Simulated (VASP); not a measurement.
Set up this calculation in VASP 6.6.1, as the native input.

```yaml
Task: single point
Functional: PBE
Dispersion: D3(BJ)
Potentials_or_basis: VASP PAW PBE potentials, release 64 (As_d)
Cutoff: 400 eV
k_mesh: 9 × 9 × 1
Occupations: gaussian, width 0.05 eV
Spin: no spin polarisation
Dipole_correction: yes
Further_INCAR_settings: ALGO = Normal; EDIFF = 1e-06; NBANDS = 38; NELMDL = -8
```

The structure of As lies in POSCAR:

```
As
1.0
    3.5713375816      0.0000000000      0.0000000000
   -1.7856687908      3.0928690711      0.0000000000
    0.0000000000      0.0000000000     20.2952790253
As
4
Direct
    0.3333333333      0.6666666667      0.2904862576
    0.6666666667      0.3333333334      0.2217264416
    0.0000000000      1.5000000000      0.5121928306
    0.3333333333      1.1666666666      0.4434350444
```

This cell differs from its parent crystal: layers slid over each other, then relaxed in part.

One way to write it, as run:

INCAR

```
ALGO = Normal
DIPOL = 0.5 0.5 0.367
EDIFF = 1E-6
ENCUT = 400
GGA = PE
GGA_COMPAT = False
IDIPOL = 3
ISIF = 2
ISMEAR = 0
IVDW = 12
LASPH = True
LCHARG = False
LDIPOL = True
LREAL = False
LWAVE = False
NBANDS = 38
NELM = 120
NELMDL = -8
PREC = Accurate
SIGMA = 0.05
```

KPOINTS

```
k-points
0
Gamma
  9 9 1
```

Potentials or basis: VASP PAW PBE potentials, release 64 (As_d).

The run is started by

```bash
$ cat potpaw_PBE.64/As_d/POTCAR > POTCAR
$ mpirun -np 1 vasp_std > vasp.out
```

Results of the run:

```yaml
Largest_force: 0.027 eV/Å
Band_gap_on_the_k_mesh: 0.76 eV (least direct gap 1.43 eV)
Dispersion_energy_per_atom: -0.280 eV
```

Caveat: the cell differs from its parent crystal (layers slid over each other, then relaxed in part).

Wall time 3.2 min on 1 thread of Intel(R) Xeon(R) 6975P-C (Granite Rapids), with other jobs on the host, peak memory 0.32 GiB.
